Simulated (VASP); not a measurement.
A run of VASP 6.6.1:

Contents of INCAR:

```
  PREC = Accurate
  ENCUT = 600
  EDIFF = 1E-6
  ISMEAR = 0
  SIGMA = 0.1
  LREAL = F
  LASPH = T
  NELM = 200
  ALGO = Normal
  ISIF = 2
  LWAVE = F
  LCHARG = T
  LNONCOLLINEAR = T
  MAGMOM = 1.78 0 0.271 -1.78 0 0.271
  LORBIT = 11
  LMAXMIX = 4
  GGA = PE
  LVHAR = T
  NBANDS = 30
  GGA_COMPAT = F
```

KPOINTS

```
Automatic mesh
0
Gamma
  4 4 2
```

Contents of POSCAR:

```
Co
1.0
    2.5049465342      0.0000000000      0.0000000000
   -1.2524732671      2.1693473335      0.0000000000
    0.0000000000      0.0000000000      4.0656671112
Co
2
Direct
    0.3333333330      0.6666666670      0.2500000000
    0.6666666670      0.3333333330      0.7500000000
```

Potentials or basis: VASP PAW PBE potentials, release 64 (Co).

Run with:

```console
$ cat potpaw_PBE.64/Co/POTCAR > POTCAR
$ mpirun -np 1 vasp_ncl > vasp.out
```

Hardware: 1 thread of Intel(R) Xeon(R) Processor (Emerald Rapids), with other jobs on the host.

Question: How long does it take, and how much memory?

Answer: Wall time 7.3 min on 1 thread of Intel(R) Xeon(R) Processor (Emerald Rapids), with other jobs on the host, peak memory 0.21 GiB. Counts: scf iterations 89, k points 20.
